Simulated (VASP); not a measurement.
Input of a VASP 6.6.1 run:

File INCAR:

```
SYSTEM = ScAl3N4
PREC = Accurate
ENCUT = 600
EDIFF = 1E-7
ISMEAR = 0
SIGMA = 0.1
LREAL = Auto
LASPH = .True.
NELM = 100
ALGO = Normal
ISIF = 3
LWAVE = .False.
LCHARG = .False.
GGA = PE
IBRION = 2
NSW = 100
EDIFFG = -0.05
```

File KPOINTS:

```
regular mesh
0
Gamma
  4 4 4
  0 0 0
```

Contents of POSCAR:

```
ScAl3N4
1.0
    4.8322500000     -2.7899008383      0.0000000000
   -3.2215000000      0.0000000000     -5.0615000000
    3.2215000000      5.5798016766      0.0000000000
Sc Al N
2 6 8
Direct
    0.3333333300      0.0000000000      0.0000000000
    0.9166666700      0.5000000000      0.1250000000
    0.8333333300      0.0000000000      0.2500000000
    0.3333333300      0.0000000000      0.5000000000
    0.8333333300      0.0000000000      0.7500000000
    0.4166666700      0.5000000000      0.3750000000
    0.9166666700      0.5000000000      0.6250000000
    0.4166666700      0.5000000000      0.8750000000
    0.6423333300      0.6180000000      0.1545000000
    0.1423333300      0.6180000000      0.4045000000
    0.6423333300      0.6180000000      0.6545000000
    0.1423333300      0.6180000000      0.9045000000
    0.7256666700      0.1180000000      0.0295000000
    0.2256666700      0.1180000000      0.2795000000
    0.7256666700      0.1180000000      0.5295000000
    0.2256666700      0.1180000000      0.7795000000
```

Potentials or basis: VASP PAW PBE potentials, release 64 (Sc_sv, Al, N).

Command:

```console
$ cat potpaw_PBE.64/Sc_sv/POTCAR potpaw_PBE.64/Al/POTCAR potpaw_PBE.64/N/POTCAR > POTCAR
$ mpirun -np 1 vasp_std > vasp.out
```

Q: Estimate the space group after relaxing (to 0.1 Å).

A: P1 (No. 1).

Q: Estimate the relaxed volume.

A: 11.46 Å³/atom.

Q: Estimate the band gap on the k mesh.

A: 3.55 eV (least direct gap 3.64 eV).

The path:
| step | energy change (eV) | largest force (eV/Å) | pressure (GPa) | volume (Å³) |
| --- | --- | --- | --- | --- |
| 1 | 0.0000 | 3.8800 | 5.82 | 181.96 |
| 2 | -1.0918 | 1.1763 | -7.17 | 193.05 |
| 3 | -1.2744 | 0.8094 | -4.27 | 189.77 |
| 4 | -1.4784 | 0.4697 | 1.54 | 182.99 |
| 5 | -1.4788 | 0.4636 | 1.27 | 183.27 |
| 6 | -1.5258 | 0.2992 | 0.05 | 184.36 |
| 7 | -1.5298 | 0.3214 | -0.41 | 184.78 |
| 8 | -1.5580 | 0.2111 | -0.30 | 184.55 |
| 9 | -1.5659 | 0.3094 | -0.20 | 184.35 |
| 10 | -1.5873 | 0.1439 | 0.10 | 183.81 |
| 11 | -1.5915 | 0.2189 | 0.31 | 183.44 |
| 12 | -1.5983 | 0.0997 | -0.22 | 183.84 |
| 13 | -1.5987 | 0.1429 | -0.38 | 183.96 |
| 14 | -1.6034 | 0.0787 | 0.05 | 183.44 |
| 15 | -1.6037 | 0.0667 | 0.20 | 183.27 |
| 16 | -1.6051 | 0.0525 | -0.08 | 183.51 |
| 17 | -1.6051 | 0.0527 | -0.08 | 183.51 |
| 18 | -1.6057 | 0.0350 | -0.01 | 183.42 |

Caveat: the relaxation stopped at a loose force limit of 0.05 eV/Å, so its end isn't a converged minimum. A k mesh can miss the band edges.

Timing: the PBE cell relaxation behind this (16 atoms in its input) took 72 min of wall time on one MPI rank of Intel Xeon 6975P-C (Granite Rapids). The host was shared with other jobs, which can slow a run.
